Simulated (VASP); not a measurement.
## Si8HO16 (a cell with a defect): single point with PBE+D3(BJ)

Si8HO16 (a cell with a defect):

```
CELL_PARAMETERS angstrom
-0.25789 5.25627 5.86521
5.14486 -0.07554 5.86521
4.90106 5.33180 0.00000
ATOMIC_POSITIONS crystal
Si 0.07570 0.03963 0.15464
Si 0.24134 0.59064 0.25032
Si 0.19027 0.92786 0.55576
Si 0.34631 0.19355 0.14628
Si 0.57728 0.53963 0.65351
Si 0.74235 0.09033 0.75027
Si 0.68978 0.42925 0.05564
Si 0.84622 0.69390 0.64620
O 0.33782 0.68730 0.64662
O 0.23290 0.43444 0.16419
O 0.58390 0.44857 0.89900
O 0.21487 0.17689 0.03713
O 0.33500 0.05891 0.39873
O 0.98092 0.01987 0.75069
O 0.67205 0.32548 0.58301
O 0.58970 0.08745 0.99996
O 0.83645 0.18869 0.14765
O 0.73387 0.93454 0.66364
O 0.08318 0.94798 0.39980
O 0.71626 0.67727 0.53500
O 0.83394 0.56117 0.89969
O 0.47973 0.52187 0.24985
O 0.16861 0.82602 0.08416
O 0.08927 0.58820 0.49990
H 0.34940 0.20750 0.63570
```

```yaml
Program: VASP 6.6.1
Task: single point
Functional: PBE
Dispersion: D3(BJ)
Potentials_or_basis: VASP PAW PBE potentials, release 64 (Si, O, H)
Cutoff: 520 eV
k_mesh: 2 × 2 × 2
Occupations: gaussian, width 0.02 eV
Spin: collinear spin
Starting_moments: "[0.0, 0.0, 0.0, 0.0, 0.0, 0.0, 0.0, 0.0, 0.0, 0.0, 0.0, 0.0, 0.0, 0.0, 0.0, 0.0, 0.0, 0.0, 0.0, 0.0, 0.0, 0.0, 0.0, 0.0, 1.0] μB"
Dipole_correction: no
Further_INCAR_settings: ALGO = Normal; EDIFF = 1e-06; NBANDS = 86
```

```json
{"Pressure": "2.2 GPa", "Largest force": "0.066 eV/Å", "Band gap on the k mesh": "3.56 eV", "Net moment": "1.00 μB per cell", "Site moments": "Si -0.00, +0.00 (each value once); O +0.00, +0.01 (each value once); H +0.38 μB", "Valence electrons inside the program's atomic spheres": "Si 1.65, 1.60, 1.61 (each value once); O 5.24, 5.22, 5.29, 5.21, 5.20, 5.23 (each value once); H 0.39", "Dispersion energy per atom": "-0.134 eV"}
```

Forces on the atoms (eV/Å):
```
Si  -0.005 -0.032 -0.031
Si  -0.009  0.002 -0.012
Si   0.000  0.040 -0.049
Si  -0.020 -0.006  0.059
Si  -0.017 -0.043 -0.033
Si   0.008  0.007 -0.029
Si   0.015  0.053 -0.036
Si   0.009  0.007  0.043
O    0.004 -0.003  0.016
O   -0.010  0.016 -0.007
O   -0.004 -0.006  0.005
O    0.012  0.006  0.016
O   -0.014 -0.007  0.007
O    0.017  0.009  0.008
O    0.004 -0.011  0.004
O    0.004 -0.028 -0.006
O    0.005 -0.023  0.017
O    0.018  0.013 -0.003
O   -0.005  0.008  0.023
O   -0.010 -0.010 -0.011
O    0.004  0.006 -0.001
O    0.002  0.010  0.032
O   -0.019 -0.004  0.005
O    0.013 -0.010 -0.018
H   -0.001  0.007  0.001
```

Stress tensor (GPa, compression positive):
```
-0.30  0.97 -0.18
 0.97  1.83 -0.08
-0.18 -0.08  5.18
```

Levels at points of the mesh, in eV from the valence-band top:
Spin up:
| k point | band 63 | band 64 | band 65 | band 66 | band 67 | band 68 |
| --- | --- | --- | --- | --- | --- | --- |
| (0.00, 0.00, 0.00) | -1.39 | -1.30 | -0.24 | 4.39 | 6.40 | 6.62 |
| (0.50, 0.00, 0.00) | -1.45 | -1.43 | -0.10 | 5.41 | 5.76 | 6.89 |
| (0.00, 0.50, 0.00) | -1.44 | -1.41 | -0.10 | 5.40 | 5.75 | 6.91 |
| (0.50, 0.50, 0.00) | -1.42 | -1.29 | -0.08 | 5.43 | 6.18 | 6.65 |
| (0.00, 0.00, 0.50) | -1.44 | -1.43 | -0.05 | 5.42 | 5.70 | 6.73 |
| (0.50, 0.00, 0.50) | -1.48 | -1.45 | 0.00 | 5.43 | 6.24 | 6.28 |
| (0.00, 0.50, 0.50) | -1.47 | -1.25 | -0.04 | 5.97 | 6.22 | 6.36 |
| (0.50, 0.50, 0.50) | -1.45 | -1.43 | -0.06 | 5.44 | 5.72 | 6.72 |
Spin down:
| k point | band 61 | band 62 | band 63 | band 64 | band 65 | band 66 | band 67 | band 68 |
| --- | --- | --- | --- | --- | --- | --- | --- | --- |
| (0.00, 0.00, 0.00) | -1.64 | -1.44 | -1.38 | -1.29 | 3.56 | 5.50 | 6.47 | 6.62 |
| (0.50, 0.00, 0.00) | -1.57 | -1.56 | -1.43 | -1.42 | 4.34 | 5.42 | 6.22 | 6.94 |
| (0.00, 0.50, 0.00) | -1.58 | -1.56 | -1.42 | -1.41 | 4.33 | 5.41 | 6.22 | 6.95 |
| (0.50, 0.50, 0.00) | -1.64 | -1.62 | -1.40 | -1.28 | 4.45 | 5.48 | 6.27 | 6.66 |
| (0.00, 0.00, 0.50) | -1.58 | -1.57 | -1.43 | -1.42 | 4.41 | 5.43 | 6.06 | 6.76 |
| (0.50, 0.00, 0.50) | -1.71 | -1.67 | -1.45 | -1.44 | 4.63 | 5.45 | 6.27 | 6.29 |
| (0.00, 0.50, 0.50) | -1.63 | -1.55 | -1.46 | -1.25 | 4.61 | 5.98 | 6.25 | 6.38 |
| (0.50, 0.50, 0.50) | -1.58 | -1.58 | -1.44 | -1.42 | 4.42 | 5.45 | 6.06 | 6.75 |

It took 13 min on 1 thread of Oxide Virtual Turin-like Processor (shared host), peak memory 0.72 GiB.

Caveat: the k points lie up to 0.51 Å⁻¹ apart.
